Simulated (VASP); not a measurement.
A run of VASP 6.6.1 is set up as follows.

The input POSCAR:

```
SiSO
1.0
    3.0812003183      0.0000000000      0.0000000000
   -1.5406001592      2.5413311903      0.0000000000
    0.0000000000      0.0000000000     28.7492293624
Si O S
1 1 1
Direct
    0.2288712421      0.4577424842      0.3187846452
    0.5466222256      0.0932444513      0.3486740009
    0.8911731989      0.7823463978      0.2716969625
```

INCAR.step1

```
PREC = Accurate ; ENCUT = 520
EDIFF = 1E-5 ; ISMEAR = 0
SIGMA = 0.01 ; LREAL = F
LASPH = T ; NELM = 120
ALGO = Normal ; ISIF = 2
LWAVE = T ; LDIPOL = T
IDIPOL = 3 ; DIPOL = 0.5 0.5 0.313
GGA = PE ; NBANDS = 15
GGA_COMPAT = F ; NELMDL = -8
KPAR = 4
```

Contents of INCAR.step2:

```
PREC = Accurate ; ENCUT = 520
EDIFF = 1E-6 ; ISMEAR = 0
SIGMA = 0.01 ; LREAL = F
LASPH = T ; NELM = 120
ALGO = Normal ; ISIF = 2
LWAVE = F ; LCHARG = T
LDIPOL = T ; IDIPOL = 3
DIPOL = 0.5 0.5 0.313 ; GGA = PE
LHFCALC = T ; HFSCREEN = 0.2079
PRECFOCK = Normal ; LVHAR = T
LVACPOTAV = T ; ISTART = 1
NBANDS = 15 ; GGA_COMPAT = F
KPAR = 4
```

KPOINTS

```
Automatic mesh
0
Gamma
  9 9 1
```

Potentials or basis: VASP PAW PBE potentials, release 64 (Si, O, S).

Launch:

```console
$ cat potpaw_PBE.64/Si/POTCAR potpaw_PBE.64/O/POTCAR potpaw_PBE.64/S/POTCAR > POTCAR
$ cp INCAR.step1 INCAR
$ mpirun -np 4 vasp_std > vasp.out
$ cp INCAR.step2 INCAR
$ mpirun -np 4 vasp_std > vasp.out
```

(1) Predict the band gap on the k mesh.

(2) What does it give for the ionisation potential of the upper face?

(3) Predict the largest force.

Results:

(1) 2.18 eV.

(2) 6.21 eV.

(3) 0.175 eV/Å.

Caveat: the cell differs from its parent crystal (uniaxial x strain +5.0%); the PAW data sets were made with another functional, which shifts forces and pressure a little.

Timing: the HSE06 single point behind this (3 atoms in its input) took 17 min (wall time) on 4 MPI ranks of AMD EPYC 7R13 (Zen 3). The host was shared with other jobs.
